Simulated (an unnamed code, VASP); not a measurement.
## One calculation of BN, two programs

Contents of POSCAR:

```
BN
1.0
    2.5439665234      0.0000000000      0.0000000000
   -1.2719832617      2.2031396356      0.0000000000
    0.0000000000      0.0000000000      4.2077449346
B N
2 2
Direct
    0.6639968038      0.3353005822      0.9756549539
    0.3080391862      0.6334626799      0.5100467040
    0.7051872968      0.3899887081      0.6361227334
    0.3227767132      0.6412480298      0.1281756087
```

INCAR.step1

```
SYSTEM = BN
PREC     = Accurate       ! precision mode
ENCUT    = 520            ! plane-wave cutoff, eV
ISMEAR   = 0              ! smearing method
SIGMA    = 0.05           ! smearing width, eV
LREAL    = .False.        ! projectors in reciprocal space
LASPH    = .True.         ! aspherical terms in the spheres
NELM     = 100            ! most SCF steps
NBANDS   = 16             ! bands
GGA      = PE             ! functional
ALGO     = Normal         ! electronic algorithm
EDIFF    = 1E-4           ! SCF threshold, eV
LWAVE    = .True.         ! write WAVECAR
LCHARG   = .False.        ! write CHGCAR
```

INCAR.step2

```
SYSTEM = BN
PREC     = Accurate       ! precision mode
ENCUT    = 520            ! plane-wave cutoff, eV
EDIFF    = 1E-6           ! SCF threshold, eV
ISMEAR   = 0              ! smearing method
SIGMA    = 0.05           ! smearing width, eV
LREAL    = .False.        ! projectors in reciprocal space
LASPH    = .True.         ! aspherical terms in the spheres
NELM     = 100            ! most SCF steps
ALGO     = Normal         ! electronic algorithm
ISIF     = 2              ! what is computed and relaxed
LWAVE    = .False.        ! write WAVECAR
LCHARG   = .True.         ! write CHGCAR
METAGGA  = R2SCAN         ! meta-GGA
LMIXTAU  = .True.       
LELF     = .True.         ! ELF
LVHAR    = .True.       
NBANDS   = 16             ! bands
ISTART   = 1
```

The input KPOINTS:

```
Automatic mesh
0
Gamma
  12 12 6
  0 0 0
```

Input for the unnamed code:

```yaml
crystal:
  lattice:
    - [2.5439665234, 0.0, 0.0]
    - [-1.2719832617, 2.2031396356, 0.0]
    - [0.0, 0.0, 4.2077449346]
  atoms:
    - { symbol: B, position: [0.6639968038, 0.3353005822, 0.9756549539] }
    - { symbol: B, position: [0.3080391862, 0.6334626799, 0.510046704] }
    - { symbol: "N", position: [0.7051872968, 0.3899887081, 0.6361227334] }
    - { symbol: "N", position: [0.3227767132, 0.6412480298, 0.1281756087] }
basis:
  ecutwfc: 500
kpoints:
  mp_grid: { grid: [12, 12, 6] }
hamiltonian:
  xc: r2scan
scf:
  occupations: { method: gaussian, width: 0.05 }
output:
  forces: true
  stress: true
  eigenvalues: true
```

Change from the starting cell: all atoms moved at random (sigma 0.06 Å a component).

Alike in both runs: task single point; functional r2SCAN; k mesh 12 × 12 × 6; occupations gaussian, width 0.05 eV; no spin polarisation.

```csv
,VASP,unnamed code
version,VASP 6.6.1,unnamed code
potentials or method,"VASP PAW PBE potentials, release 64 (B, N)","scalar-relativistic, plane waves, PAW"
plane-wave cutoff (eV),520,500
valence electrons in the cell,16,16
```

|  | VASP | unnamed code | unnamed code less VASP |
| --- | --- | --- | --- |
| gap on the k mesh at the Fermi level (eV) | 4.17 | 4.20 | +0.025 |
| least direct gap on the mesh (eV) | 7.42 | 7.42 | -0.006 |
| pressure (GPa) | 10.4 | 9.4 | -1.00 |
| traceless stress, the component that is largest in VASP (GPa) | -3.14 | -3.10 | +0.040 |
| rms of the force components (eV/Å) | 2.398 | 2.395 | -0.0036 |

VASP's potentials were made for PBE, not for r2SCAN. Atom by atom the forces differ by 0.011 eV/Å (rms over components).

Cost of the runs:

|  | unnamed code | VASP |
| --- | --- | --- |
| wall time | 6.7 s | not given |
| run on | 2 threads | 1 core |
| processor | Intel Xeon 6975P-C (Granite Rapids) | AMD EPYC 9R45 (Zen 5) |
| launch command | `dft run input.yaml --threads 2 --pin off --max-ram 5120MiB --backend cpu --events-out ev --progress --plain --runs-dir out` | `mpirun -np 1 vasp_std > vasp.out` |

Each time is that of a single run on a shared host, so it is rough. A run may also have computed things that aren't shown. The unnamed code was a development build.
